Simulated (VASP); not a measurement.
# LaRe3B2 (P6/mmm) in VASP: single point with PBE

Aim: the single point of LaRe3B2 with PBE.

Everything below comes from runs of VASP 6.6.1. Logs are shortened: lines on timing, memory, paths and dates and some standing lists are left out, and cuts for length are marked.

### 1 The cell of the first run

Symmetry: P6/mmm, No. 191, hexagonal system. The conventional cell has a = 5.662 Å, b = 5.662 Å, c = 3.126 Å, α = 90.00°, β = 90.00°, γ = 120.00°. Within 3.0 Å of Re (site symmetry mmm) lie 4 B at 2.26 Å and 4 Re at 2.83 Å. Within 4.1 Å of La (site symmetry 6/mmm) lie 2 La at 3.13 Å and 12 Re at 3.23 Å and 6 B at 3.27 Å. Within 3.0 Å of B (site symmetry -6m2) lie 6 Re at 2.26 Å.

### 2 Single point, PBE

Input file INCAR:

```
PREC = Accurate ; ENCUT = 600
EDIFF = 1E-6 ; ISMEAR = 1
SIGMA = 0.0925 ; LREAL = F
LASPH = T ; NELM = 200
ALGO = Normal ; ISIF = 2
LWAVE = F ; LCHARG = F
GGA = PE ; NBANDS = 28
GGA_COMPAT = F ; LMAXMIX = 6
```

Input file KPOINTS:

```
Automatic mesh
0
Gamma
  7 7 11
```

Input file POSCAR:

```
LaRe3B2
1.0
    5.6622944308      0.0000000000      0.0000000000
   -2.8311472154      4.9036908208      0.0000000000
    0.0000000000      0.0000000000      3.1263917288
Re La B
3 1 2
Direct
    0.5000000000      0.0000000000      0.5000000000
    0.5000000000      0.5000000000      0.5000000000
    0.0000000000      0.5000000000      0.5000000000
    0.0000000000      0.0000000000      0.0000000000
    0.3333333333      0.6666666667      0.0000000000
    0.6666666667      0.3333333333      0.0000000000
```

Potentials or basis: VASP PAW PBE potentials, release 64 (Re, La, B).

On the command line:

```sh
cat potpaw_PBE.64/Re/POTCAR potpaw_PBE.64/La/POTCAR potpaw_PBE.64/B/POTCAR > POTCAR
mpirun -np 1 vasp_std > vasp.out
```

OUTCAR:

```text
PREC = Accurate
   ENCUT = 600
   EDIFF = 1E-6
   ISMEAR = 1
   LREAL = F
   LASPH = T
   NELM = 200
   ISIF = 2
   GGA = PE

 ion  position               nearest neighbor table
   1  0.500  0.000  0.500-   5 2.26   6 2.26   5 2.26   6 2.26   2 2.83   3 2.83   2 2.83   3 2.83
                             4 3.23   4 3.23   4 3.23   4 3.23
   2  0.500  0.500  0.500-   5 2.26   6 2.26   5 2.26   6 2.26   3 2.83   3 2.83   1 2.83   1 2.83
                             4 3.23   4 3.23   4 3.23   4 3.23
   3  0.000  0.500  0.500-   5 2.26   6 2.26   5 2.26   6 2.26   2 2.83   2 2.83   1 2.83   1 2.83
                             4 3.23   4 3.23   4 3.23   4 3.23
   4  0.000  0.000  0.000-   1 3.23   1 3.23   1 3.23   1 3.23   2 3.23   3 3.23   3 3.23   3 3.23
                             3 3.23   2 3.23   2 3.23   2 3.23
   5  0.333  0.667  0.000-   3 2.26   3 2.26   1 2.26   1 2.26   2 2.26   2 2.26
   6  0.667  0.333  0.000-   3 2.26   3 2.26   1 2.26   1 2.26   2 2.26   2 2.26

  LATTYP: Found a hexagonal cell.
 ALAT       =     5.6622944308
 C/A-ratio  =     0.5521422044

  Lattice vectors:

 A1 = (   5.6622944308,   0.0000000000,   0.0000000000)
 A2 = (  -2.8311472154,   4.9036908208,   0.0000000000)
 A3 = (   0.0000000000,   0.0000000000,   3.1263917288)

Analysis of symmetry for initial positions (statically):
=====================================================================
 Subroutine PRICEL returns:
 Original cell was already a primitive cell.

 Routine SETGRP: Setting up the symmetry group for a
 hexagonal supercell.

 Subroutine GETGRP returns: Found 24 space group operations
 (whereof 24 operations were pure point group operations)
 out of a pool of 24 trial point group operations.

The static configuration has the point symmetry D_6h.

Analysis of symmetry for dynamics (positions and initial velocities):
=====================================================================
 Subroutine PRICEL returns:
 Original cell was already a primitive cell.

 Routine SETGRP: Setting up the symmetry group for a
 hexagonal supercell.

 Subroutine GETGRP returns: Found 24 space group operations
 (whereof 24 operations were pure point group operations)
 out of a pool of 24 trial point group operations.

The dynamic configuration has the point symmetry D_6h.

 Subroutine INISYM returns: Found 24 space group operations
 (whereof 24 operations are pure point group operations),
 and found     1 'primitive' translations

[... 101 lines left out ...]
   NELM   =    200;   NELMIN=  2; NELMDL= -5     # of ELM steps
   EDIFF  = 0.1E-05   stopping-criterion for ELM
   LREAL  =      F    real-space projection
   EDIFFG = 0.1E-04   stopping-criterion for IOM
   NSW    =      0    number of steps for IOM
   IBRION =     -1    ionic relax: 0-MD 1-quasi-New 2-CG
   NFREE  =      0    steps in history (QN), initial steepest desc. (CG)
   ISIF   =      2    stress and relaxation
   ISYM   =      2    0-nonsym 1-usesym 2-fastsym
   POTIM  = 0.5000    time-step for ionic-motion
   TEBEG  =    0.0;   TEEND  =   0.0 temperature during run
   PSTRESS=    0.0 pullay stress
   NELECT =      38.0000    total number of electrons
   NUPDOWN=      -1.0000    fix difference up-down
   EMIN   =  10.00;   EMAX   =-10.00  energy-range for DOS
   EFERMI =   0.00;   METHOD = LEGACY
   ISMEAR =     1;   SIGMA  =   0.09  broadening in eV -4-tet -1-fermi 0-gaus
   EFERMI_NEDOS =   21; number of points for ismear=-14 and -15
   IALGO  =     38    algorithm
   IMIX   =      4    mixing-type and parameters
     AMIX     =   0.40;   BMIX     =  1.00
     AMIX_MAG =   1.60;   BMIX_MAG =  1.00
  volume/ion in A,a.u.               =      14.47        97.63
  Fermi-wavevector in a.u.,A,eV,Ry     =   1.243034  2.348994 21.022823  1.545134
  Thomas-Fermi vector in A             =   2.377363
   LORBIT       =      0    0 simple, 1 ext, 2 COOP (PROOUT), +10 PAW based schemes
   GGA     = PE    functional components
   LHFCALC =     F    Hartree Fock is set to
   AEXX    =    0.0000 exact exchange contribution
   IVDW    =     0    specifies the selected vdW correction
   LEPSILON=     F    determine dielectric tensor
   LRPA    =     F    only Hartree local field effects (RPA)
 non-spin polarized calculation
 Methfessel and Paxton  Order N= 1 SIGMA  =   0.09
  energy-cutoff  :      600.00
  volume of cell :       86.81
 maximum number of plane-waves:      2922
 NGX is ok and might be reduce to    48

 number of electron      38.0000002 magnetization

 Free energy of the ion-electron system (eV)
  ---------------------------------------------------
  ext. energy  EPLUGINS =         0.00000000
  ---------------------------------------------------
  free energy    TOTEN  =       -55.93035137 eV

  energy without entropy =      -55.93384002  energy(sigma->0) =      -55.93151425

 E-fermi :   8.2622     XC(G=0): -12.4923

 val. band max:        8.2588565057   @ k =   0.0000   0.0000   0.3636
 cond. band min:       8.2633167386   @ k =   0.1429  -0.0000   0.4545
 fundamental gap:      0.0044602329
 Fermi energy:         8.2621857023

 k-point     1 :       0.0000    0.0000    0.0000
  band No.  band energies     occupation
      1     -23.3571      2.00000
      2      -7.2472      2.00000
      3      -7.2472      2.00000
      4      -5.7993      2.00000
      5      -2.6541      2.00000
      6       1.8583      2.00000
[... 733 lines left out ...]
     27      11.9719      0.00000
     28      11.9809      0.00000

 [... further k-points ...]
[... 5 lines left out ...]
  --------------------------------------------------------------------------------------
  -------------------------------------------------------------------------------------
  Total        0.1873006      0.1873006      0.1831515      0.0000000      0.0000000      0.0000000
  in kB        3.4569322      3.4569322      3.3803545      0.0000000      0.0000000      0.0000000
  external PRESSURE =       3.4314063 kB  Pullay stress =       0.0000000 kB

 VOLUME and BASIS-vectors are now :
 -----------------------------------------------------------------------------
  energy-cutoff  :      600.00
  volume of cell :       86.81
      direct lattice vectors                 reciprocal lattice vectors
     5.662294431  0.000000000  0.000000000     0.176606853  0.101964014  0.000000000
    -2.831147215  4.903690821  0.000000000     0.000000000  0.203928028  0.000000000
     0.000000000  0.000000000  3.126391729     0.000000000  0.000000000  0.319857550

 POSITION                                       TOTAL-FORCE (eV/Angst)
 -----------------------------------------------------------------------------------
      2.83115      0.00000      1.56320        -0.000000      0.000000      0.000000
      1.41557      2.45185      1.56320        -0.000000      0.000000      0.000000
     -1.41557      2.45185      1.56320        -0.000000      0.000000      0.000000
      0.00000      0.00000      0.00000        -0.000000      0.000000      0.000000
     -0.00000      3.26913      0.00000         0.000000      0.000000      0.000000
      2.83115      1.63456      0.00000        -0.000000      0.000000      0.000000
 -----------------------------------------------------------------------------------
    total drift:                               -0.000000      0.000000     -0.000000

  FREE ENERGIE OF THE ION-ELECTRON SYSTEM (eV)
  ---------------------------------------------------
  free  energy   TOTEN  =       -55.9303513737 eV

  energy  without entropy=      -55.9338400153  energy(sigma->0) =      -55.93151425
```

Wall time 7.1 min (1 thread of Intel Xeon 8481C, shared host); peak memory 0.36 GiB.

What came out:

| Item | Value |
| --- | --- |
| Free energy | -55.9304 eV |
| Pressure | 0.3 GPa |
| Band gap on the k mesh | zero (bands 19 and 20 overlap by 0.57 eV) |

Levels at points of the mesh, in eV from the Fermi level:
```csv
k point,band 15,band 16,band 17,band 18,band 19,band 20,band 21,band 22,band 23,band 24
"(0.00, 0.00, 0.00)",-1.01,-0.19,-0.19,-0.07,-0.07,1.35,1.37,1.37,1.52,1.58
```

Caveat: spin-orbit coupling is left out, which moves the levels of the heavy elements.
